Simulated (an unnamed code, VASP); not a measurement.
HgTe in VASP and in the unnamed code

The input INCAR:

```
  ALGO = Normal
  EDIFF = 1E-6
  ENCUT = 500
  GGA = PE
  GGA_COMPAT = F
  ISIF = 2
  ISMEAR = 0
  LASPH = T
  LCHARG = T
  LELF = T
  LREAL = F
  LVHAR = T
  LWAVE = F
  NBANDS = 26
  NELM = 120
  PREC = Accurate
  SIGMA = 0.15
```

Contents of KPOINTS:

```
k-points
0
Gamma
  10 10 8
```

POSCAR

```
HgTe
1.0
    2.9664296356     -3.4783880534      0.0000000000
    2.9664296356      3.4783880534      0.0000000000
    0.0000000000      0.0000000000      5.8781767382
Hg Te
2 2
Direct
    0.2744466282      0.7255533718      0.7500000000
    0.7255533718      0.2744466282      0.2500000000
    0.7365110415      0.2634889585      0.7500000000
    0.2634889585      0.7365110415      0.2500000000
```

Input for the unnamed code:

```yaml
crystal:
  lattice:
    - [2.9664296356, -3.4783880534, 0.0]
    - [2.9664296356, 3.4783880534, 0.0]
    - [0.0, 0.0, 5.8781767382]
  atoms:
    - { symbol: Hg, position: [0.2744466282, 0.7255533718, 0.75] }
    - { symbol: Hg, position: [0.7255533718, 0.2744466282, 0.25] }
    - { symbol: Te, position: [0.7365110415, 0.2634889585, 0.75] }
    - { symbol: Te, position: [0.2634889585, 0.7365110415, 0.25] }
basis:
  ecutwfc: 420
kpoints:
  mp_grid: { grid: [10, 10, 8] }
hamiltonian:
  xc: pbe
scf:
  occupations: { method: gaussian, width: 0.15 }
output:
  forces: true
  stress: true
  eigenvalues: true
```

Change from the starting cell: mode 4 (29.2 1/cm) frozen in, largest displacement +0.400 Å.

Alike in both runs: task single point; functional PBE; k mesh 10 × 10 × 8; occupations gaussian, width 0.15 eV; no spin polarisation.

|  | VASP | unnamed code |
| --- | --- | --- |
| version | VASP 6.6.1 | unnamed code |
| potentials or method | VASP PAW PBE potentials, release 64 (Hg, Te) | scalar-relativistic, plane waves, PAW |
| plane-wave cutoff (eV) | 500 | 420 |
| valence electrons in the cell | 36 | 72 |

The unnamed code gave:

* gap on the k mesh at the Fermi level (eV): none
* pressure (GPa): 0.6
* traceless stress, the component that is largest in VASP (GPa): 1.51
* rms of the force components (eV/Å): 0.038

**Question.** Which values does VASP return?

**Answer.** gap on the k mesh at the Fermi level (eV): none; pressure (GPa): 0.7; traceless stress, the component that is largest in VASP (GPa): 1.57; rms of the force components (eV/Å): 0.038.

Atom by atom the forces differ by 0.001 eV/Å (rms over components). A gap of «none» marks a metal or a gap that the smearing closes. The functional is the same, so the differences come from potentials, cutoffs and numerics. VASP's potentials hold 36 valence electrons a cell and the unnamed code's 72, so a difference there can come from the potentials and not from the codes.

Neither program's run includes spin-orbit coupling.

Cost of the runs:

- unnamed code: 41 s of wall time on 2 threads of an Intel Xeon at 2.5 GHz (Skylake/Cascade Lake), started by `dft run input.yaml --threads 2 --pin off --max-ram 5120MiB --backend cpu --events-out ev --progress --plain --runs-dir out`.

Each run was timed once on a shared host, so it is rough. A run may also have computed things that aren't shown. The unnamed code was a development build. These times show the scale of the cost.
